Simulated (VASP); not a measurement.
Y2F: single point with PBE

Y2F:

```
Y F
1.0
     3.71076    0.00000    0.00000
    -1.85538    3.21361    0.00000
     0.00000    0.00000    5.61770
Y F
2 1
Cartesian
  0.0000 2.1424 1.4469
  1.8554 1.0712 4.1708
  0.0000 0.0000 0.0000
```

```
Program                : VASP 6.6.1
Task                   : single point
Functional             : PBE
Potentials or basis    : VASP PAW PBE potentials, release 64 (Y_sv, F)
Cutoff                 : 600 eV
k mesh                 : 6 × 6 × 4
Occupations            : gaussian, width 0.2 eV
Spin                   : no spin polarisation
Dipole correction      : no
Further INCAR settings : ALGO = Normal; EDIFF = 1e-06; NBANDS = 22
```

```yaml
Pressure: 0.0 GPa
Largest_force: 0.011 eV/Å
Band_gap_on_the_k_mesh: zero (an odd number of electrons rules out a gap without spin polarisation)
```

Forces in eV/Å, atoms in the order of the input:
```
Y    0.000  0.000  0.011
Y    0.000  0.000 -0.011
F    0.000  0.000  0.000
```

Levels at points of the mesh, in eV from the Fermi level:
| k point | band 10 | band 11 | band 12 | band 13 | band 14 | band 15 | band 16 | band 17 | band 18 | band 19 |
| --- | --- | --- | --- | --- | --- | --- | --- | --- | --- | --- |
| (0.00, 0.00, 0.00) | -7.96 | -7.76 | -7.76 | -3.67 | -0.80 | 1.54 | 1.98 | 1.98 | 2.09 | 2.09 |
| (0.50, 0.00, 0.00) | -8.14 | -7.80 | -7.72 | -1.32 | -0.82 | -0.41 | 1.91 | 1.95 | 2.19 | 3.08 |
| (0.00, 0.00, 0.50) | -8.04 | -7.78 | -7.78 | -2.23 | -1.54 | 0.89 | 1.20 | 1.20 | 1.57 | 2.43 |
| (0.50, 0.00, 0.50) | -8.14 | -7.78 | -7.72 | -0.82 | -0.69 | -0.08 | 0.30 | 2.35 | 2.46 | 3.38 |

Run time: 56 s on 1 thread of Intel Xeon 8481C, on a shared host, peak memory 0.23 GiB.
